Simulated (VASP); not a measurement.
# Ni5C2 in VASP: single point with r2SCAN+rVV10

Aim: the single point of Ni5C2 with r2SCAN+rVV10.

Program: VASP 6.6.1. These are calculated values, not measurements. Logs are shortened: lines on timing, memory, paths and dates and some standing lists are left out, and cuts for length are marked.

## 1. The cell of the first run

The cell holds a slab with vacuum, 7 atoms: a = 2.492 Å, b = 2.492 Å, c = 24.536 Å, α = 90.00°, β = 90.00°, γ = 120.00°.

## 2. Single point, r2SCAN+rVV10, collinear spin, ferromagnetic start

File INCAR:

```
  PREC = Accurate
  ENCUT = 520
  EDIFF = 1E-6
  ISMEAR = -1
  SIGMA = 0.05
  LREAL = False
  LASPH = True
  NELM = 150
  ALGO = Normal
  ISIF = 2
  LWAVE = False
  LCHARG = False
  ISPIN = 2
  MAGMOM = 1 1 1 1 1 0 0
  LORBIT = 11
  LMAXMIX = 4
  METAGGA = R2SCAN
  LMIXTAU = True
  LUSE_VDW = True
  IVDW_NL = 2
  BPARAM = 11.95
  CPARAM = 0.0093
  NBANDS = 42
```

File KPOINTS:

```
regular mesh
0
Gamma
  12 12 1
```

File POSCAR:

```
Ni5C2
1.0
    2.4920000000      0.0000000000      0.0000000000
   -1.2460000000      2.1581353062      0.0000000000
    0.0000000000      0.0000000000     24.5360000000
Ni C
5 2
Direct
    0.0000000000      0.0000000000      0.2649168569
    0.3333333333      0.6666666667      0.3478154548
    0.6666666667      0.3333333333      0.4307140528
    0.0000000000      0.0000000000      0.5136126508
    0.3333333333      0.6666666667      0.5965112488
    0.3333333333      0.6666666667      0.7350831431
    0.6666666667      0.3333333333      0.7350831431
```

Potentials or basis: VASP PAW PBE potentials, release 64 (Ni, C).

Run with:

```bash
> cat potpaw_PBE.64/Ni/POTCAR potpaw_PBE.64/C/POTCAR > POTCAR
> mpirun -np 1 vasp_std > vasp.out
```

OUTCAR:

```text
PREC = Accurate
   ENCUT = 520
   EDIFF = 1E-6
   ISMEAR = -1
   LREAL = False
   LASPH = True
   NELM = 150
   ISIF = 2
   ISPIN = 2
   LORBIT = 11
   METAGGA = R2SCAN
   IVDW_NL = 2
   BPARAM = 11.95

 ion  position               nearest neighbor table
   1  0.000  0.000  0.265-   2 2.49   2 2.49   2 2.49
   2  0.333  0.667  0.348-   1 2.49   1 2.49   1 2.49   3 2.49   3 2.49   3 2.49
   3  0.667  0.333  0.431-   2 2.49   4 2.49   2 2.49   4 2.49   4 2.49   2 2.49
   4  0.000  0.000  0.514-   3 2.49   5 2.49   5 2.49   3 2.49   3 2.49   5 2.49
   5  0.333  0.667  0.597-   4 2.49   4 2.49   4 2.49
   6  0.333  0.667  0.735-   7 1.44   7 1.44   7 1.44
   7  0.667  0.333  0.735-   6 1.44   6 1.44   6 1.44

  LATTYP: Found a hexagonal cell.
 ALAT       =     2.4920000000
 C/A-ratio  =     9.8459069021

  Lattice vectors:

 A1 = (   2.4920000000,   0.0000000000,   0.0000000000)
 A2 = (  -1.2460000000,   2.1581353062,   0.0000000000)
 A3 = (   0.0000000000,   0.0000000000,  24.5360000000)

Analysis of symmetry for initial positions (statically):
=====================================================================
 Subroutine PRICEL returns:
 Original cell was already a primitive cell.

 Routine SETGRP: Setting up the symmetry group for a
 hexagonal supercell.

 Subroutine GETGRP returns: Found  6 space group operations
 (whereof  6 operations were pure point group operations)
 out of a pool of 24 trial point group operations.

The static configuration has the point symmetry C_3v.

Analysis of symmetry for dynamics (positions and initial velocities):
=====================================================================
 Subroutine PRICEL returns:
 Original cell was already a primitive cell.

 Routine SETGRP: Setting up the symmetry group for a
 hexagonal supercell.

 Subroutine GETGRP returns: Found  6 space group operations
 (whereof  6 operations were pure point group operations)
 out of a pool of 24 trial point group operations.

The dynamic configuration has the point symmetry C_3v.

Analysis of structural, dynamic, and magnetic symmetry:
=====================================================================
 Subroutine PRICEL returns:
 Original cell was already a primitive cell.

 Routine SETGRP: Setting up the symmetry group for a
 hexagonal supercell.

 Subroutine GETGRP returns: Found  6 space group operations
 (whereof  6 operations were pure point group operations)
 out of a pool of 24 trial point group operations.

The overall configuration has the point symmetry C_3v.

 Subroutine INISYM returns: Found  6 space group operations
 (whereof  6 operations are pure point group operations),
 and found     1 'primitive' translations

----------------------------------------------------------------------------------------

                                     Primitive cell

  volume of cell :     131.9564

  direct lattice vectors                    reciprocal lattice vectors
     2.492000000  0.000000000  0.000000000     0.401284109  0.231681488  0.000000000
    -1.246000000  2.158135306  0.000000000     0.000000000  0.463362977  0.000000000
     0.000000000  0.000000000 24.536000000     0.000000000  0.000000000  0.040756440

  length of vectors
     2.492000000  2.492000000 24.536000000     0.463362977  0.463362977  0.040756440

  position of ions in fractional coordinates (direct lattice)
     0.000000000  0.000000000  0.264916857
     0.333333333  0.666666667  0.347815455
     0.666666667  0.333333333  0.430714053
     0.000000000  0.000000000  0.513612651
     0.333333333  0.666666667  0.596511249
     0.333333333  0.666666667  0.735083143
     0.666666667  0.333333333  0.735083143

  ion indices of the primitive-cell ions
   primitive index   ion index
                 1           1
                 2           2
                 3           3
                 4           4
                 5           5
                 6           6
                 7           7
[... 33 lines left out ...]
  0.333333  0.000000  0.000000      6.000000
  0.416667  0.000000  0.000000      6.000000
[... 11 lines left out ...]
  0.333333  0.250000  0.000000     12.000000
  0.333333  0.333333  0.000000      2.000000
   k-points           NKPTS =     19   k-points in BZ     NKDIM =     19   number of bands    NBANDS=     42
   number of dos      NEDOS =    301   number of ions     NIONS =      7
   total plane-waves  NPLWV =  76800
   dimension x,y,z NGX =    20 NGY =   20 NGZ =  192
   dimension x,y,z NGXF=    40 NGYF=   40 NGZF=  384
   ions per type =               5   2
   NGX,Y,Z   is equivalent  to a cutoff of  13.34, 13.34, 13.01 a.u.
   NGXF,Y,Z  is equivalent  to a cutoff of  26.68, 26.68, 26.02 a.u.
 SYSTEM =  unknown system
   PREC   = accura    normal or accurate (medium, high low for compatibility)
   ISTART =      0    job   : 0-new  1-cont  2-samecut
   ICHARG =      2    charge: 1-file 2-atom 10-const
   ISPIN  =      2    spin polarized calculation?
   LNONCOLLINEAR =      F non collinear calculations
   LSORBIT =      F    spin-orbit coupling
   LASPH  =      T    aspherical Exc in radial PAW
   ENCUT  =  520.0 eV  38.22 Ry    6.18 a.u.   4.63  4.63 45.62*2*pi/ulx,y,z
   NELM   =    150;   NELMIN=  2; NELMDL= -5     # of ELM steps
   EDIFF  = 0.1E-05   stopping-criterion for ELM
   LREAL  =      F    real-space projection
   EDIFFG = 0.1E-04   stopping-criterion for IOM
   NSW    =      0    number of steps for IOM
   IBRION =     -1    ionic relax: 0-MD 1-quasi-New 2-CG
   NFREE  =      0    steps in history (QN), initial steepest desc. (CG)
   ISIF   =      2    stress and relaxation
   ISYM   =      2    0-nonsym 1-usesym 2-fastsym
   POTIM  = 0.5000    time-step for ionic-motion
   TEBEG  =    0.0;   TEEND  =   0.0 temperature during run
   PSTRESS=    0.0 pullay stress
   NELECT =      58.0000    total number of electrons
   NUPDOWN=      -1.0000    fix difference up-down
   EMIN   =  10.00;   EMAX   =-10.00  energy-range for DOS
   EFERMI =   0.00;   METHOD = LEGACY
   ISMEAR =    -1;   SIGMA  =   0.05  broadening in eV -4-tet -1-fermi 0-gaus
   EFERMI_NEDOS =   21; number of points for ismear=-14 and -15
   IALGO  =     38    algorithm
   IMIX   =      4    mixing-type and parameters
     AMIX     =   0.40;   BMIX     =  1.00
     AMIX_MAG =   1.60;   BMIX_MAG =  1.00
  volume/ion in A,a.u.               =      18.85       127.21
  Fermi-wavevector in a.u.,A,eV,Ry     =   1.244727  2.352192 21.080112  1.549345
  Thomas-Fermi vector in A             =   2.378981
   LORBIT       =     11    0 simple, 1 ext, 2 COOP (PROOUT), +10 PAW based schemes
   METAGGA = R2SCAN    functional components
   LHFCALC =     F    Hartree Fock is set to
   AEXX    =    0.0000 exact exchange contribution
   IVDW_NL    =     2    kernel type
   BPARAM     =11.9500
   IVDW    =     0    specifies the selected vdW correction
   LEPSILON=     F    determine dielectric tensor
   LRPA    =     F    only Hartree local field effects (RPA)
 spin polarized calculation
  energy-cutoff  :      520.00
  volume of cell :      131.96
 maximum number of plane-waves:      3607
 NGX is ok and might be reduce to    20
   NGX =  9   NGY =  9   NGZ = 91

 number of electron      58.0000001 magnetization       3.8599685

 Free energy of the ion-electron system (eV)
  ---------------------------------------------------
  ext. energy  EPLUGINS =         0.00000000
  ---------------------------------------------------
  free energy    TOTEN  =       -76.57077678 eV

  energy without entropy =      -76.52835823  energy(sigma->0) =      -76.54956751

 E-fermi :   2.4195     XC(G=0):  -8.1454

 val. band max:        2.4167919588   @ k =   0.0000   0.0000   0.0000
 cond. band min:       2.4216820909   @ k =   0.3333   0.0000   0.0000
 fundamental gap:      0.0048901322
 Fermi energy:         2.4195231689

 spin component 1

 k-point     1 :       0.0000    0.0000    0.0000
  band No.  band energies     occupation
      1     -18.1487      1.00000
      2      -6.6597      1.00000
      3      -5.8180      1.00000
      4      -5.5231      1.00000
      5      -4.3045      1.00000
      6      -3.2083      1.00000
[... 825 lines left out ...]
     40      10.4417      0.00000
     41      11.8097      0.00000
 Fermi energy:         2.4195231689

 spin component 2

 k-point     1 :       0.0000    0.0000    0.0000
  band No.  band energies     occupation
      1     -18.1433      1.00000
      2      -6.9312      1.00000
      3      -6.0252      1.00000
      4      -5.5690      1.00000
      5      -4.4612      1.00000
      6      -3.0838      1.00000
[... 825 lines left out ...]
     40      10.7076      0.00000
     41      12.2375      0.00000
 [bands above 41 left out]

------------------------ aborting loop because EDIFF is reached ----------------------------------------

  FORCE on cell =-STRESS in cart. coord.  units (eV):
  Direction    XX          YY          ZZ          XY          YZ          ZX
  --------------------------------------------------------------------------------------
  -------------------------------------------------------------------------------------
  Total       -6.0972082     -6.0972082     -2.8734498      0.0000000      0.0000000     -0.0000000
  in kB      -74.0305770    -74.0305770    -34.8886152      0.0000000      0.0000000     -0.0000000
  external PRESSURE =     -60.9832564 kB  Pullay stress =       0.0000000 kB

 VOLUME and BASIS-vectors are now :
 -----------------------------------------------------------------------------
  energy-cutoff  :      520.00
  volume of cell :      131.96
      direct lattice vectors                 reciprocal lattice vectors
     2.492000000  0.000000000  0.000000000     0.401284109  0.231681488  0.000000000
    -1.246000000  2.158135306  0.000000000     0.000000000  0.463362977  0.000000000
     0.000000000  0.000000000 24.536000000     0.000000000  0.000000000  0.040756440

 POSITION                                       TOTAL-FORCE (eV/Angst)
 -----------------------------------------------------------------------------------
      0.00000      0.00000      6.50000        -0.000000      0.000000      0.398340
     -0.00000      1.43876      8.53400         0.000000     -0.000000     -0.137872
      1.24600      0.71938     10.56800        -0.000000      0.000000      0.006009
      0.00000      0.00000     12.60200        -0.000000      0.000000      0.144200
     -0.00000      1.43876     14.63600         0.000000     -0.000000     -0.355263
     -0.00000      1.43876     18.03600        -0.000000      0.000000     -0.038469
      1.24600      0.71938     18.03600        -0.000000      0.000000     -0.016944
 -----------------------------------------------------------------------------------
    total drift:                                0.000004     -0.000003     -0.029424

  FREE ENERGIE OF THE ION-ELECTRON SYSTEM (eV)
  ---------------------------------------------------
  free  energy   TOTEN  =       -76.5707767792 eV

  energy  without entropy=      -76.5283582310  energy(sigma->0) =      -76.54956751

 total charge

# of ion       s       p       d       tot
------------------------------------------
    1        0.504   0.399   8.293   9.196
    2        0.510   0.516   8.290   9.316
    3        0.511   0.512   8.323   9.346
    4        0.510   0.516   8.290   9.316
    5        0.504   0.400   8.298   9.202
    6        0.868   1.743   0.000   2.611
    7        0.868   1.740   0.000   2.608
--------------------------------------------------
tot          4.274   5.826  41.495  51.595

 magnetization (x)

# of ion       s       p       d       tot
------------------------------------------
    1       -0.007  -0.038   0.860   0.815
    2       -0.006  -0.046   0.876   0.824
    3       -0.014  -0.049   0.757   0.694
    4       -0.006  -0.046   0.876   0.824
    5       -0.006  -0.038   0.850   0.806
    6       -0.002  -0.019   0.000  -0.022
    7        0.003   0.023   0.000   0.025
--------------------------------------------------
tot         -0.039  -0.213   4.219   3.967
```

It took 34 min on 1 thread of Intel Xeon 6975P-C (Granite Rapids), shared host; peak memory 0.76 GiB.

What came out:

```yaml
Free_energy: -76.5708 eV
Largest_force: 0.398 eV/Å
Net_moment: 3.86 μB per cell
Site_moments: Ni +0.81, +0.82, +0.69 (each value once); C -0.02, +0.03 μB
Valence_electrons_inside_the_program's_atomic_spheres: Ni 9.20, 9.32, 9.35 (each value once); C 2.61
```

Forces on the atoms (eV/Å):
```
Ni   0.000  0.000  0.398
Ni   0.000  0.000 -0.138
Ni   0.000  0.000  0.006
Ni   0.000  0.000  0.144
Ni   0.000  0.000 -0.355
C    0.000  0.000 -0.038
C    0.000  0.000 -0.017
```

Levels at points of the mesh, in eV from the Fermi level:
Spin up:
```tsv
k point	band 27	band 28	band 29	band 30	band 31	band 32	band 33	band 34	band 35	band 36
(0.00, 0.00, 0.00)	-1.74	-1.39	-1.39	-1.22	-1.22	-1.12	-1.12	-0.71	0.06	4.16
(0.50, 0.00, 0.00)	-0.90	-0.89	-0.87	0.21	1.24	1.67	2.13	2.45	2.51	5.84
```
Spin down:
```csv
k point,band 22,band 23,band 24,band 25,band 26,band 27,band 28,band 29,band 30,band 31
"(0.00, 0.00, 0.00)",-1.28,-1.28,-0.85,-0.85,-0.74,-0.74,-0.62,-0.62,-0.30,0.00
"(0.50, 0.00, 0.00)",-0.54,-0.33,0.27,0.34,0.47,0.52,0.53,0.58,0.61,1.44
```

Caveat: the PAW data sets were made with another functional, which shifts forces and pressure a little.
